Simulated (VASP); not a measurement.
# AlN in VASP: a series of runs

AlN is run at these levels: PBE+D3(BJ); tasks: single point.

Program: VASP 6.6.1. These are calculated values, not measurements. Logs are shortened: lines on timing, memory, paths and dates and some standing lists are left out, and cuts for length are marked.

### 1 The cell of the first run

The cell holds a slab with vacuum, 2 atoms: a = 2.926 Å, b = 2.926 Å, c = 28.000 Å, α = 90.00°, β = 90.00°, γ = 120.00°.

### 2 Single point, PBE+D3(BJ)

Contents of INCAR:

```
ALGO = Normal ; DIPOL = 0.5 0.5 0.500
EDIFF = 1E-6 ; ENCUT = 520
GGA = PE ; GGA_COMPAT = F
IDIPOL = 3 ; ISIF = 2
ISMEAR = 0 ; IVDW = 12
LASPH = T ; LCHARG = T
LDIPOL = T ; LELF = T
LREAL = F ; LVACPOTAV = T
LVHAR = T ; LWAVE = F
NBANDS = 11 ; NELM = 120
NELMDL = -8 ; PREC = Accurate
SIGMA = 0.02
```

Contents of KPOINTS:

```
k-points
0
Gamma
  9 9 1
```

Contents of POSCAR:

```
AlN
1.0
    2.9260000000      0.0000000000      0.0000000000
   -1.4630000000      2.5339903315      0.0000000000
    0.0000000000      0.0000000000     28.0000000000
Al N
1 1
Direct
    0.3333333333      0.6666666667      0.5153035714
    0.6666666667      0.3333333333      0.4846964286
```

Potentials or basis: VASP PAW PBE potentials, release 64 (Al, N).

Launch:

```sh
cat potpaw_PBE.64/Al/POTCAR potpaw_PBE.64/N/POTCAR > POTCAR
mpirun -np 1 vasp_std > vasp.out
```

OUTCAR:

```text
EDIFF = 1E-6
   ENCUT = 520
   GGA = PE
   ISIF = 2
   ISMEAR = 0
   IVDW = 12
   LASPH = T
   LREAL = F
   NELM = 120
   NELMDL = -8
   PREC = Accurate
 IVDW          = 12

 ion  position               nearest neighbor table
   1  0.333  0.667  0.515-   2 1.89   2 1.89   2 1.89
   2  0.667  0.333  0.485-   1 1.89   1 1.89   1 1.89

  LATTYP: Found a hexagonal cell.
 ALAT       =     2.9260000000
 C/A-ratio  =     9.5693779904

  Lattice vectors:

 A1 = (   2.9260000000,   0.0000000000,   0.0000000000)
 A2 = (  -1.4630000000,   2.5339903315,   0.0000000000)
 A3 = (   0.0000000000,   0.0000000000,  28.0000000000)

Analysis of symmetry for initial positions (statically):
=====================================================================
 Subroutine PRICEL returns:
 Original cell was already a primitive cell.

 Routine SETGRP: Setting up the symmetry group for a
 hexagonal supercell.

 Subroutine GETGRP returns: Found  6 space group operations
 (whereof  6 operations were pure point group operations)
 out of a pool of 24 trial point group operations.

The static configuration has the point symmetry C_3v.

Analysis of symmetry for dynamics (positions and initial velocities):
=====================================================================
 Subroutine PRICEL returns:
 Original cell was already a primitive cell.

 Routine SETGRP: Setting up the symmetry group for a
 hexagonal supercell.

 Subroutine GETGRP returns: Found  6 space group operations
 (whereof  6 operations were pure point group operations)
 out of a pool of 24 trial point group operations.

The dynamic configuration has the point symmetry C_3v.

 Subroutine INISYM returns: Found  6 space group operations
 (whereof  6 operations are pure point group operations),
 and found     1 'primitive' translations

----------------------------------------------------------------------------------------

                                     Primitive cell

  volume of cell :     207.6048

  direct lattice vectors                    reciprocal lattice vectors
     2.926000000  0.000000000  0.000000000     0.341763500  0.197317249  0.000000000
    -1.463000000  2.533990332  0.000000000     0.000000000  0.394634497  0.000000000
     0.000000000  0.000000000 28.000000000     0.000000000  0.000000000  0.035714286

  length of vectors
     2.926000000  2.926000000 28.000000000     0.394634497  0.394634497  0.035714286

  position of ions in fractional coordinates (direct lattice)
     0.333333333  0.666666667  0.515303571
     0.666666667  0.333333333  0.484696429

  ion indices of the primitive-cell ions
   primitive index   ion index
                 1           1
                 2           2

----------------------------------------------------------------------------------------

 KPOINTS: k-points

Automatic generation of k-mesh.
 Grid dimensions read from file:
 generate k-points for:    9    9    1

 Generating k-lattice:

  Cartesian coordinates                     Fractional coordinates (reciprocal lattice)
     0.037973722  0.021924139  0.000000000     0.111111111 -0.000000000  0.000000000
     0.000000000  0.043848277  0.000000000     0.000000000  0.111111111  0.000000000
     0.000000000  0.000000000  0.035714286     0.000000000  0.000000000  1.000000000

  Length of vectors
     0.043848277  0.043848277  0.035714286

  Shift w.r.t. Gamma in fractional coordinates (k-lattice)
     0.000000000  0.000000000  0.000000000

 Subroutine IBZKPT returns following result:
 ===========================================

 Found     12 irreducible k-points:

 Following reciprocal coordinates:
            Coordinates               Weight
  0.000000  0.000000  0.000000      1.000000
  0.111111  0.000000  0.000000      6.000000
  0.222222  0.000000  0.000000      6.000000
  0.333333 -0.000000  0.000000      6.000000
  0.444444  0.000000  0.000000      6.000000
  0.111111  0.111111  0.000000      6.000000
  0.222222  0.111111  0.000000     12.000000
  0.333333  0.111111  0.000000     12.000000
  0.444444  0.111111  0.000000      6.000000
  0.222222  0.222222  0.000000      6.000000
  0.333333  0.222222  0.000000     12.000000
  0.333333  0.333333  0.000000      2.000000
   k-points           NKPTS =     12   k-points in BZ     NKDIM =     12   number of bands    NBANDS=     11
   number of dos      NEDOS =    301   number of ions     NIONS =      2
   total plane-waves  NPLWV = 120960
   dimension x,y,z NGX =    24 NGY =   24 NGZ =  210
   dimension x,y,z NGXF=    48 NGYF=   48 NGZF=  420
   ions per type =               1   1
   NGX,Y,Z   is equivalent  to a cutoff of  13.64, 13.64, 12.47 a.u.
   NGXF,Y,Z  is equivalent  to a cutoff of  27.27, 27.27, 24.94 a.u.
 SYSTEM =  unknown system
   PREC   = accura    normal or accurate (medium, high low for compatibility)
   ISTART =      0    job   : 0-new  1-cont  2-samecut
   ICHARG =      2    charge: 1-file 2-atom 10-const
   ISPIN  =      1    spin polarized calculation?
   LNONCOLLINEAR =      F non collinear calculations
   LSORBIT =      F    spin-orbit coupling
   LASPH  =      T    aspherical Exc in radial PAW
   ENCUT  =  520.0 eV  38.22 Ry    6.18 a.u.   5.44  5.44 52.06*2*pi/ulx,y,z
   NELM   =    120;   NELMIN=  2; NELMDL= -8     # of ELM steps
   EDIFF  = 0.1E-05   stopping-criterion for ELM
   LREAL  =      F    real-space projection
   EDIFFG = 0.1E-04   stopping-criterion for IOM
   NSW    =      0    number of steps for IOM
   IBRION =     -1    ionic relax: 0-MD 1-quasi-New 2-CG
   NFREE  =      0    steps in history (QN), initial steepest desc. (CG)
   ISIF   =      2    stress and relaxation
   ISYM   =      2    0-nonsym 1-usesym 2-fastsym
   POTIM  = 0.5000    time-step for ionic-motion
   TEBEG  =    0.0;   TEEND  =   0.0 temperature during run
   PSTRESS=    0.0 pullay stress
   NELECT =       8.0000    total number of electrons
   NUPDOWN=      -1.0000    fix difference up-down
   EMIN   =  10.00;   EMAX   =-10.00  energy-range for DOS
   EFERMI =   0.00;   METHOD = LEGACY
   ISMEAR =     0;   SIGMA  =   0.02  broadening in eV -4-tet -1-fermi 0-gaus
   EFERMI_NEDOS =   21; number of points for ismear=-14 and -15
   IALGO  =     38    algorithm
   IMIX   =      4    mixing-type and parameters
     AMIX     =   0.40;   BMIX     =  1.00
     AMIX_MAG =   1.60;   BMIX_MAG =  1.00
  volume/ion in A,a.u.               =     103.80       700.49
  Fermi-wavevector in a.u.,A,eV,Ry     =   0.552958  1.044940  4.160157  0.305763
  Thomas-Fermi vector in A             =   1.585624
   LORBIT       =      0    0 simple, 1 ext, 2 COOP (PROOUT), +10 PAW based schemes
   GGA     = PE    functional components
   LHFCALC =     F    Hartree Fock is set to
   AEXX    =    0.0000 exact exchange contribution
   IVDW    =    12    specifies the selected vdW correction
   LEPSILON=     F    determine dielectric tensor
   LRPA    =     F    only Hartree local field effects (RPA)
 non-spin polarized calculation
 Gauss-broadening in eV      SIGMA  =   0.02
  energy-cutoff  :      520.00
  volume of cell :      207.60
 maximum number of plane-waves:      5721
 NGX is ok and might be reduce to    24
   NGX = 11   NGY = 11   NGZ =105

 number of electron       8.0000001 magnetization

 dipolmoment           0.000000      0.000000     -0.171207 electrons x Angstroem

 Free energy of the ion-electron system (eV)
  ---------------------------------------------------
  ext. energy  EPLUGINS =         0.00000000
  ---------------------------------------------------
  free energy    TOTEN  =       -11.62313816 eV

  energy without entropy =      -11.62261423  energy(sigma->0) =      -11.62287620

 E-fermi :  -3.7700     XC(G=0):  -1.7415

 val. band max:       -3.8580260039   @ k =   0.1111   0.0000   0.0000
 cond. band min:      -3.7563353159   @ k =   0.1111   0.0000   0.0000
 fundamental gap:      0.1016906880
 Fermi energy:        -3.7700212619

 k-point     1 :       0.0000    0.0000    0.0000
  band No.  band energies     occupation
      1     -18.4139      2.00000
      2      -8.8127      2.00000
      3      -4.0744      2.00000
      4      -3.7207      0.00048
      5      -3.7206      0.00048
      6      -1.1430      0.00000
      7      -0.4381      0.00000
      8       0.4907      0.00000
      9       1.7566      0.00000
     10       2.9629      0.00000
     11       3.2499      0.00000

 k-point     2 :       0.1111    0.0000    0.0000
  band No.  band energies     occupation
      1     -18.2501      2.00000
      2      -8.6014      2.00000
      3      -4.5673      2.00000
      4      -3.8580      2.00000
      5      -3.7563      0.33317
      6      -0.8522      0.00000
      7      -0.1475      0.00000
      8       0.7852      0.00000
      9       2.0614      0.00000
     10       3.2682      0.00000
     11       3.5317      0.00000

 k-point     3 :       0.2222    0.0000    0.0000
  band No.  band energies     occupation
      1     -17.7955      2.00000
      2      -8.0433      2.00000
      3      -5.9673      2.00000
      4      -4.1819      2.00000
      5      -3.3285      0.00000
      6      -0.0216      0.00000
      7       0.7049      0.00000
      8       1.6260      0.00000
      9       2.8893      0.00000
     10       3.8537      0.00000
     11       4.2455      0.00000
[... 99 lines left out ...]
 k-point    11 :       0.3333    0.2222    0.0000
  band No.  band energies     occupation
      1     -16.5027      2.00000
      2      -8.3240      2.00000
      3      -6.4768      2.00000
      4      -5.3702      2.00000
      5      -1.7990      0.00000
      6       0.3227      0.00000
      7       2.6963      0.00000
      8       4.1904      0.00000
      9       4.9799      0.00000
     10       5.8015      0.00000
     11       6.4811      0.00000

 k-point    12 :       0.3333    0.3333    0.0000
  band No.  band energies     occupation
      1     -16.3685      2.00000
      2      -7.6509      2.00000
      3      -7.6358      2.00000
      4      -5.1215      2.00000
      5      -1.0625      0.00000
      6      -0.2865      0.00000
      7       1.9494      0.00000
      8       6.0202      0.00000
      9       6.2697      0.00000
     10       6.5548      0.00000
     11       7.1681      0.00000

------------------------ aborting loop because EDIFF is reached ----------------------------------------

 Edisp (eV)   -0.20821

 E8    (eV) :    -0.0857

  FORCE on cell =-STRESS in cart. coord.  units (eV):
  Direction    XX          YY          ZZ          XY          YZ          ZX
  --------------------------------------------------------------------------------------
  -------------------------------------------------------------------------------------
  Total       2.17326     2.17326    -3.98916    -0.00000     0.00000     0.00000
  in kB      16.77202    16.77202   -30.78612    -0.00000     0.00000     0.00000
  external pressure =        0.92 kB  Pullay stress =        0.00 kB

 VOLUME and BASIS-vectors are now :
 -----------------------------------------------------------------------------
  energy-cutoff  :      520.00
  volume of cell :      207.60
      direct lattice vectors                 reciprocal lattice vectors
     2.926000000  0.000000000  0.000000000     0.341763500  0.197317249  0.000000000
    -1.463000000  2.533990332  0.000000000     0.000000000  0.394634497  0.000000000
     0.000000000  0.000000000 28.000000000     0.000000000  0.000000000  0.035714286

 POSITION                                       TOTAL-FORCE (eV/Angst)
 -----------------------------------------------------------------------------------
     -0.00000      1.68933     14.42850        -0.000000      0.000000     -4.655628
      1.46300      0.84466     13.57150         0.000000     -0.000000      4.655628
 -----------------------------------------------------------------------------------
    total drift:                               -0.000000      0.000000      0.000026

  FREE ENERGIE OF THE ION-ELECTRON SYSTEM (eV)
  ---------------------------------------------------
  free  energy   TOTEN  =       -11.8313497642 eV

  energy  without entropy=      -11.8308258275  energy(sigma->0) =      -11.83108780

 vacuum level on the upper side and lower side of the slab        -0.867         3.311
```

Wall time 56 s (1 thread of Intel Xeon 8481C, shared host); peak memory 0.34 GiB.

What came out:

| Quantity | Value |
| --- | --- |
| Free energy | -11.8313 eV |
| Largest force | 4.656 eV/Å |
| Band gap on the k mesh | zero (bands 4 and 5 overlap by 0.04 eV) |
| Dispersion energy per atom | -0.104 eV |

Forces in eV/Å, atoms in the order of the input:
```
Al   0.000  0.000 -4.656
N    0.000  0.000  4.656
```

### 3 Single point, PBE+D3(BJ)

Contents of INCAR:

```
ALGO = Normal
DIPOL = 0.5 0.5 0.500
EDIFF = 1E-6
ENCUT = 520
GGA = PE
GGA_COMPAT = F
IDIPOL = 3
ISIF = 2
ISMEAR = 0
IVDW = 12
LASPH = T
LCHARG = F
LDIPOL = T
LREAL = F
LWAVE = F
NBANDS = 11
NELM = 120
NELMDL = -8
PREC = Accurate
SIGMA = 0.02
```

KPOINTS is that of step 2.

Contents of POSCAR:

```
AlN
1.0
    2.9260000000      0.0000000000      0.0000000000
   -1.4630000000      2.5339903315      0.0000000000
    0.0000000000      0.0000000000     28.0000000000
Al N
1 1
Direct
    0.3333333333      0.6666666667      0.5025535714
    0.6666666667      0.3333333333      0.4974464286
```

Potentials or basis: VASP PAW PBE potentials, release 64 (Al, N).

Launch:

```sh
cat potpaw_PBE.64/Al/POTCAR potpaw_PBE.64/N/POTCAR > POTCAR
mpirun -np 1 vasp_std > vasp.out
```

It took 1.9 min on 1 thread of Intel Xeon 8481C, shared host; peak memory 0.34 GiB.

Results (log left out):

```
Free energy                : -13.4982 eV
Largest force              : 0.477 eV/Å
Band gap on the k mesh     : 3.03 eV (least direct gap 3.42 eV)
Dispersion energy per atom : -0.106 eV
```

Forces in eV/Å, atoms in the order of the input:
```
Al   0.000  0.000 -0.477
N    0.000  0.000  0.477
```

Levels at points of the mesh, in eV from the valence-band top:
```csv
k point,band 1,band 2,band 3,band 4,band 5,band 6,band 7,band 8
"(0.00, 0.00, 0.00)",-14.19,-2.70,-0.39,-0.39,3.03,4.80,5.16,5.71
```

The gap in the log of VASP goes by the Fermi energy; the results here count the filled bands.